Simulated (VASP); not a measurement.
A run of VASP 6.6.1 is set up as follows.

The input INCAR:

```
SYSTEM = OsBrCl
PREC = Accurate
ENCUT = 520
EDIFF = 1E-6
ISMEAR = -1
SIGMA = 0.02
LREAL = .False.
LASPH = .True.
NELM = 80
ALGO = Normal
ISIF = 2
LWAVE = .False.
LCHARG = .False.
LDIPOL = .True.
IDIPOL = 3
DIPOL = 0.5 0.5 0.296
NBANDS = 18
```

The input KPOINTS:

```
Automatic mesh
0
Gamma
  12 12 1
  0 0 0
```

POSCAR

```
OsBrCl
1.0
    3.4783140422      0.0000000000      0.0000000000
   -1.7391570211      3.0123083229      0.0000000000
    0.0000000000      0.0000000000     30.3612913624
Os Cl Br
1 1 1
Direct
    0.3333333333      0.6666666667      0.2899351255
    0.6666666667      0.3333333333      0.3496224229
    0.6666666667      0.3333333333      0.2497326889
```

Potentials or basis: VASP PAW LDA potentials, release 64 (Os, Cl, Br).

The run is started by

```console
$ cat potpaw_LDA.64/Os/POTCAR potpaw_LDA.64/Cl/POTCAR potpaw_LDA.64/Br/POTCAR > POTCAR
$ mpirun -np 1 vasp_std > vasp.out
```

(1) Estimate the band gap on the k mesh.

(2) Predict the largest force.

## Answers

(1) 0.31 eV (least direct gap 0.82 eV).

(2) 0.128 eV/Å.

Caveat: spin-orbit coupling is left out, which moves the levels of the heavy elements.

Time and hardware: the LDA single point behind this (3 atoms in its input) needed 5.5 min of wall time on one MPI rank of AMD EPYC 7R43 (Zen 3). The host was shared with other jobs, which can slow a run.
